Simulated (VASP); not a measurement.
# Sc3NbO2 (P6/mmm) in VASP: a series of runs

Sc3NbO2 is run at these levels: PBE; tasks: single point.

Everything below comes from runs of VASP 6.6.1. Logs are shortened: lines on timing, memory, paths and dates and some standing lists are left out, and cuts for length are marked.

### Step 1. The cell of the first run

It takes space group P6/mmm (No. 191, hexagonal). The conventional cell has a = 6.107 Å, b = 6.107 Å, c = 2.767 Å, α = 90.00°, β = 90.00°, γ = 120.00°. Sc (site symmetry mmm) has 4 O at 2.24 Å and 6 Sc at 2.77 to 3.05 Å within 3.1 Å. Nb (site symmetry 6/mmm) has 2 Nb at 2.77 Å and 12 Sc at 3.35 Å and 6 O at 3.53 Å within 3.6 Å. O (site symmetry -6m2) has 6 Sc at 2.24 Å and 2 O at 2.77 Å within 3.0 Å.

The cell was generated, and may not be a known phase.

### Step 2. Single point, PBE

Input file INCAR:

```
SYSTEM = Sc3NbO2
ALGO = Normal
EDIFF = 1E-7
ENCUT = 520
GGA = PE
ISIF = 2
ISMEAR = 0
LASPH = .TRUE.
LCHARG = .FALSE.
LREAL = .FALSE.
LWAVE = .FALSE.
NBANDS = 38
NELM = 80
PREC = Accurate
SIGMA = 0.1
```

Input file KPOINTS:

```
k-points
0
G
  6 6 14
  0 0 0
```

Input file POSCAR:

```
Sc3NbO2
1.0
    6.1070436022      0.0000000000      0.0000000000
   -3.0535218011      5.2888549016      0.0000000000
    0.0000000000      0.0000000000      2.7668492597
Sc Nb O
3 1 2
Direct
    0.5000000000      0.5000000000      0.5000000000
    0.5000000000      0.0000000000      0.5000000000
    0.0000000000      0.5000000000      0.5000000000
    0.0000000000      0.0000000000      0.0000000000
    0.6666666667      0.3333333333      0.0000000000
    0.3333333333      0.6666666667      0.0000000000
```

Potentials or basis: VASP PAW PBE potentials, release 64 (Sc_sv, Nb_sv, O).

Started as:

```
> cat potpaw_PBE.64/Sc_sv/POTCAR potpaw_PBE.64/Nb_sv/POTCAR potpaw_PBE.64/O/POTCAR > POTCAR
> mpirun -np 1 vasp_std > vasp.out
```

OUTCAR:

```text
SYSTEM = Sc3NbO2
   EDIFF = 1E-7
   ENCUT = 520
   GGA = PE
   ISIF = 2
   ISMEAR = 0
   LASPH = .TRUE.
   LREAL = .FALSE.
   NELM = 80
   PREC = Accurate

 ion  position               nearest neighbor table
   1  0.500  0.500  0.500-   5 2.24   6 2.24   5 2.24   6 2.24   3 3.05   3 3.05   2 3.05   2 3.05

   2  0.500  0.000  0.500-   5 2.24   6 2.24   5 2.24   6 2.24   1 3.05   3 3.05   1 3.05   3 3.05

   3  0.000  0.500  0.500-   5 2.24   6 2.24   5 2.24   6 2.24   1 3.05   1 3.05   2 3.05   2 3.05

   4  0.000  0.000  0.000-
   5  0.667  0.333  0.000-   3 2.24   3 2.24   2 2.24   2 2.24   1 2.24   1 2.24
   6  0.333  0.667  0.000-   3 2.24   3 2.24   2 2.24   2 2.24   1 2.24   1 2.24

  LATTYP: Found a hexagonal cell.
 ALAT       =     6.1070436022
 C/A-ratio  =     0.4530587040

  Lattice vectors:

 A1 = (   6.1070436022,   0.0000000000,   0.0000000000)
 A2 = (  -3.0535218011,   5.2888549016,   0.0000000000)
 A3 = (   0.0000000000,   0.0000000000,   2.7668492597)

Analysis of symmetry for initial positions (statically):
=====================================================================
 Subroutine PRICEL returns:
 Original cell was already a primitive cell.

 Routine SETGRP: Setting up the symmetry group for a
 hexagonal supercell.

 Subroutine GETGRP returns: Found 24 space group operations
 (whereof 24 operations were pure point group operations)
 out of a pool of 24 trial point group operations.

The static configuration has the point symmetry D_6h.

Analysis of symmetry for dynamics (positions and initial velocities):
=====================================================================
 Subroutine PRICEL returns:
 Original cell was already a primitive cell.

 Routine SETGRP: Setting up the symmetry group for a
 hexagonal supercell.

 Subroutine GETGRP returns: Found 24 space group operations
 (whereof 24 operations were pure point group operations)
 out of a pool of 24 trial point group operations.

The dynamic configuration has the point symmetry D_6h.

 Subroutine INISYM returns: Found 24 space group operations
 (whereof 24 operations are pure point group operations),
 and found     1 'primitive' translations

----------------------------------------------------------------------------------------

                                     Primitive cell

  volume of cell :      89.3672

  direct lattice vectors                    reciprocal lattice vectors
[... 97 lines left out ...]
   EDIFFG = 0.1E-05   stopping-criterion for IOM
   NSW    =      0    number of steps for IOM
   IBRION =     -1    ionic relax: 0-MD 1-quasi-New 2-CG
   NFREE  =      0    steps in history (QN), initial steepest desc. (CG)
   ISIF   =      2    stress and relaxation
   ISYM   =      2    0-nonsym 1-usesym 2-fastsym
   POTIM  = 0.5000    time-step for ionic-motion
   TEBEG  =    0.0;   TEEND  =   0.0 temperature during run
   PSTRESS=    0.0 pullay stress
   NELECT =      58.0000    total number of electrons
   NUPDOWN=      -1.0000    fix difference up-down
   EMIN   =  10.00;   EMAX   =-10.00  energy-range for DOS
   EFERMI =   0.00;   METHOD = LEGACY
   ISMEAR =     0;   SIGMA  =   0.10  broadening in eV -4-tet -1-fermi 0-gaus
   EFERMI_NEDOS =   21; number of points for ismear=-14 and -15
   IALGO  =     38    algorithm
   IMIX   =      4    mixing-type and parameters
     AMIX     =   0.40;   BMIX     =  1.00
     AMIX_MAG =   1.60;   BMIX_MAG =  1.00
  volume/ion in A,a.u.               =      14.89       100.51
  Fermi-wavevector in a.u.,A,eV,Ry     =   1.417397  2.678492 27.334289  2.009014
  Thomas-Fermi vector in A             =   2.538631
   LORBIT       =      0    0 simple, 1 ext, 2 COOP (PROOUT), +10 PAW based schemes
   GGA     = PE    functional components
   LHFCALC =     F    Hartree Fock is set to
   AEXX    =    0.0000 exact exchange contribution
   IVDW    =     0    specifies the selected vdW correction
   LEPSILON=     F    determine dielectric tensor
   LRPA    =     F    only Hartree local field effects (RPA)
 non-spin polarized calculation
 Gauss-broadening in eV      SIGMA  =   0.10
  energy-cutoff  :      520.00
  volume of cell :       89.37
 maximum number of plane-waves:      2435
 NGX is ok and might be reduce to    48

 number of electron      57.9999999 magnetization

 Free energy of the ion-electron system (eV)
  ---------------------------------------------------
  ext. energy  EPLUGINS =         0.00000000
  ---------------------------------------------------
  free energy    TOTEN  =       -48.24674757 eV

  energy without entropy =      -48.20408621  energy(sigma->0) =      -48.22541689

 E-fermi :   6.8664     XC(G=0): -11.3813

 val. band max:        6.8642931592   @ k =   0.5000   0.0000   0.3571
 cond. band min:       6.8672859577   @ k =   0.1667   0.0000   0.3571
 fundamental gap:      0.0029927985
 Fermi energy:         6.8663889497

 k-point     1 :       0.0000    0.0000    0.0000
  band No.  band energies     occupation
      1     -47.5734      2.00000
      2     -42.7452      2.00000
      3     -42.6658      2.00000
      4     -42.6658      2.00000
      5     -23.6290      2.00000
      6     -23.6290      2.00000
[... 973 lines left out ...]
     37       9.3697      0.00000
     38      10.0261      0.00000

 [... further k-points ...]

------------------------ aborting loop because EDIFF is reached ----------------------------------------

  FORCE on cell =-STRESS in cart. coord.  units (eV):
  Direction    XX          YY          ZZ          XY          YZ          ZX
  --------------------------------------------------------------------------------------
  -------------------------------------------------------------------------------------
  Total        0.2142068      0.2142068      0.3021118     -0.0000000      0.0000000      0.0000000
  in kB        3.8403048      3.8403048      5.4162676     -0.0000000      0.0000000      0.0000000
  external PRESSURE =       4.3656258 kB  Pullay stress =       0.0000000 kB

 VOLUME and BASIS-vectors are now :
 -----------------------------------------------------------------------------
  energy-cutoff  :      520.00
  volume of cell :       89.37
      direct lattice vectors                 reciprocal lattice vectors
     6.107043602  0.000000000  0.000000000     0.163745351  0.094538423  0.000000000
    -3.053521801  5.288854902  0.000000000     0.000000000  0.189076845  0.000000000
     0.000000000  0.000000000  2.766849260     0.000000000  0.000000000  0.361421930

 POSITION                                       TOTAL-FORCE (eV/Angst)
 -----------------------------------------------------------------------------------
      1.52676      2.64443      1.38342         0.000000      0.000000      0.000000
      3.05352      0.00000      1.38342         0.000000      0.000000      0.000000
     -1.52676      2.64443      1.38342         0.000000      0.000000      0.000000
      0.00000      0.00000      0.00000         0.000000      0.000000      0.000000
      3.05352      1.76295      0.00000         0.000000      0.000000      0.000000
     -0.00000      3.52590      0.00000        -0.000000     -0.000000      0.000000
 -----------------------------------------------------------------------------------
    total drift:                               -0.000000      0.000000     -0.000000

  FREE ENERGIE OF THE ION-ELECTRON SYSTEM (eV)
  ---------------------------------------------------
  free  energy   TOTEN  =       -48.2467475736 eV

  energy  without entropy=      -48.2040862142  energy(sigma->0) =      -48.22541689
```

OSZICAR:

```text
N       E                     dE             d eps       ncg     rms          rms(c)
DAV:   1     0.107709364293E+04    0.10771E+04   -0.27422E+04  4264   0.172E+03
DAV:   2     0.851894189584E+02   -0.99190E+03   -0.97589E+03  5120   0.664E+02
DAV:   3    -0.445276086992E+02   -0.12972E+03   -0.12612E+03  6920   0.264E+02
DAV:   4    -0.556006792498E+02   -0.11073E+02   -0.10507E+02  7616   0.691E+01
DAV:   5    -0.563446359119E+02   -0.74396E+00   -0.72471E+00  7672   0.166E+01    0.199E+01
DAV:   6    -0.494801807375E+02    0.68645E+01   -0.58423E+01  6874   0.472E+01    0.101E+01
DAV:   7    -0.492222955826E+02    0.25789E+00   -0.21607E+01  6464   0.249E+01    0.762E+00
DAV:   8    -0.483023096779E+02    0.91999E+00   -0.47291E+00  6900   0.949E+00    0.404E+00
DAV:   9    -0.482537331719E+02    0.48577E-01   -0.38527E-01  6242   0.490E+00    0.784E-01
DAV:  10    -0.482478127521E+02    0.59204E-02   -0.95138E-02  6524   0.194E+00    0.488E-01
DAV:  11    -0.482467447915E+02    0.10680E-02   -0.11802E-02  7826   0.683E-01    0.185E-01
DAV:  12    -0.482467335282E+02    0.11263E-04   -0.10607E-03  7092   0.211E-01    0.729E-02
DAV:  13    -0.482467559319E+02   -0.22404E-04   -0.17059E-04  6386   0.105E-01    0.233E-02
DAV:  14    -0.482467501413E+02    0.57905E-05   -0.69589E-05  6706   0.557E-02    0.129E-02
DAV:  15    -0.482467475721E+02    0.25693E-05   -0.17041E-05  6554   0.335E-02    0.199E-03
DAV:  16    -0.482467476041E+02   -0.31993E-07   -0.12046E-06  6458   0.879E-03    0.130E-03
DAV:  17    -0.482467475736E+02    0.30453E-07   -0.94644E-08  3364   0.364E-03
   1 F= -.48246748E+02 E0= -.48225417E+02  d E =-.426614E-01
```

stdout:

```text
POSCAR found type information on POSCAR ScNbO
 POSCAR found :  3 types and       6 ions
 scaLAPACK will be used
 LDA part: xc-table for (Slater+PW92), standard interpolation
 POSCAR, INCAR and KPOINTS ok, starting setup
 FFT: planning ... GRIDC
 FFT: planning ... GRID_SOFT
 FFT: planning ... GRID
 WAVECAR not read
 entering main loop
```

It took 4 min on 1 thread of Intel Xeon 8481C, shared host; peak memory 0.34 GiB.

Results:

* Free energy: -48.2467 eV
* Pressure: 0.4 GPa
* Band gap on the k mesh: zero (bands 29 and 30 overlap by 1.06 eV)

Stress tensor (GPa, compression positive):
```
0.38 0.00 0.00
0.00 0.38 0.00
0.00 0.00 0.54
```

### Step 3. Single point, PBE, collinear spin, zero start

This run uses another cell than the first one, of 14.81 Å³/atom.

Input file INCAR:

```
ALGO = Normal ; EDIFF = 1E-7
ENCUT = 520 ; GGA = PE
ISIF = 2 ; ISMEAR = 0
ISPIN = 2 ; LASPH = True
LCHARG = False ; LMAXMIX = 4
LORBIT = 11 ; LREAL = False
LWAVE = False ; MAGMOM = 0 0 0 0 0 0
NBANDS = 42 ; NELM = 150
PREC = Accurate ; SIGMA = 0.1
```

Input file KPOINTS:

```
k-points
0
Gamma
  6 6 4
```

Changes to POSCAR since step 2:

```diff
@@ -2,5 +2,5 @@
 1.0
-    6.1070436022      0.0000000000      0.0000000000
-   -3.0535218011      5.2888549016      0.0000000000
-    0.0000000000      0.0000000000      2.7668492597
+    6.1026121828      0.0000000034      0.0000000000
+   -3.0513060943      5.2850171781      0.0000000000
+    0.0000000000      0.0000000000      2.7552819019
 Sc Nb O
```

Potentials or basis: VASP PAW PBE potentials, release 64 (Sc_sv, Nb_sv, O).

Started as:

```
> cat potpaw_PBE.64/Sc_sv/POTCAR potpaw_PBE.64/Nb_sv/POTCAR potpaw_PBE.64/O/POTCAR > POTCAR
> mpirun -np 1 vasp_std > vasp.out
```

It took 3.2 min on 1 thread of Intel Xeon 8481C, shared host; peak memory 0.31 GiB.

Results (log left out):

* Free energy: -48.2334 eV
* Pressure: 0.7 GPa
* Band gap on the k mesh: zero (filled and empty bands overlap)
* Net moment: 0.00 μB per cell
* Valence electrons inside the program's atomic spheres: Sc 9.57; Nb 10.64; O 5.04

Stress tensor (GPa, compression positive):
```
0.81 0.00 0.00
0.00 0.81 0.00
0.00 0.00 0.44
```

Levels at points of the mesh, in eV from the Fermi level:
Spin up:
| k point | band 27 | band 28 | band 29 | band 30 | band 31 | band 32 |
| --- | --- | --- | --- | --- | --- | --- |
| (0.00, 0.00, 0.00) | -1.03 | -1.03 | -0.62 | 0.07 | 0.07 | 1.35 |
| (0.50, 0.00, 0.00) | -1.39 | -0.75 | -0.55 | -0.26 | -0.15 | 0.50 |
| (0.00, 0.00, 0.50) | -0.35 | -0.04 | -0.04 | 0.46 | 0.48 | 0.48 |
| (0.50, 0.00, 0.50) | -0.82 | -0.14 | 0.57 | 0.82 | 0.98 | 1.10 |
Spin down:
```
           k point  band 25  band 26  band 27  band 28  band 29  band 30  band 31  band 32  band 33  band 34
(0.00, 0.00, 0.00)    -3.77    -1.92    -1.03    -1.03    -0.62     0.07     0.07     1.35     1.35     2.61
(0.50, 0.00, 0.00)    -3.24    -1.42    -1.39    -0.75    -0.55    -0.26    -0.15     0.50     0.68     1.82
(0.00, 0.00, 0.50)    -1.51    -1.51    -0.35    -0.04    -0.04     0.46     0.48     0.48     1.44     1.44
(0.50, 0.00, 0.50)    -2.24    -1.85    -0.82    -0.14     0.57     0.82     0.98     1.10     1.82     2.69
```

Caveat: the k points lie up to 0.57 Å⁻¹ apart, too coarse for converged energies and pressures of a metal.

[end of part 1 of 2]

The gap in the log of VASP goes by the Fermi energy; the results here count the filled bands.